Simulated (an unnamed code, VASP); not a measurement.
**Pt: VASP beside the unnamed code**

```
Pt
1.0
    -3.16280    0.00000    0.00000
     0.00000   -3.16280    0.00000
    -0.52713   -0.52713    9.23839
Pt
6
Direct
  0.48574 0.48574 0.08557
  0.84309 0.84309 0.94146
  0.42868 0.42868 0.42792
  0.95721 0.95721 0.25675
  0.37162 0.37162 0.77028
  0.90015 0.90015 0.59910
```

Alike in both runs: task single point; functional PBE; k mesh 14 × 14 × 5; occupations gaussian, width 0.15 eV; no spin polarisation.

|  | VASP | unnamed code |
| --- | --- | --- |
| version | VASP 6.6.1 | unnamed code |
| potentials or method | VASP PAW PBE potentials, release 64 (Pt) | scalar-relativistic, plane waves, PAW |
| plane-wave cutoff (eV) | 520 | 420 |
| valence electrons in the cell | 60 | 108 |

|  | VASP | unnamed code | unnamed code less VASP |
| --- | --- | --- | --- |
| gap on the k mesh at the Fermi level (eV) | none | none | - |
| pressure (GPa) | 26.8 | 29.4 | +2.62 |
| traceless stress, the component that is largest in VASP (GPa) | 22.93 | 25.31 | +2.389 |
| rms of the force components (eV/Å) | 5.956 | 6.561 | +0.6052 |

Atom by atom the forces differ by 0.606 eV/Å (rms over components). A gap of «none» marks a metal or a gap that the smearing closes. VASP's potentials hold 60 valence electrons a cell and the unnamed code's 108, so a difference there can come from the potentials and not from the codes.

Neither program's run includes spin-orbit coupling.

Cost of the runs:

|  | VASP | unnamed code |
| --- | --- | --- |
| wall time | not given | 76 s |
| run on | 1 MPI rank | 2 threads |
| processor | AMD EPYC 7R13 (Zen 3) | Arm Neoverse N1 |
| GPUs | 1 NVIDIA H100 GPU | none |
| launch command | `mpirun -np 1 vasp_std > vasp.out` | `dft run input.yaml --threads 2 --pin off --max-ram 4096MiB --backend cpu --events-out ev --progress --plain --runs-dir out` |

Each time is that of a single run on a host shared with other jobs, which can slow it. A time includes anything else that the run computed. The unnamed code was a development build.
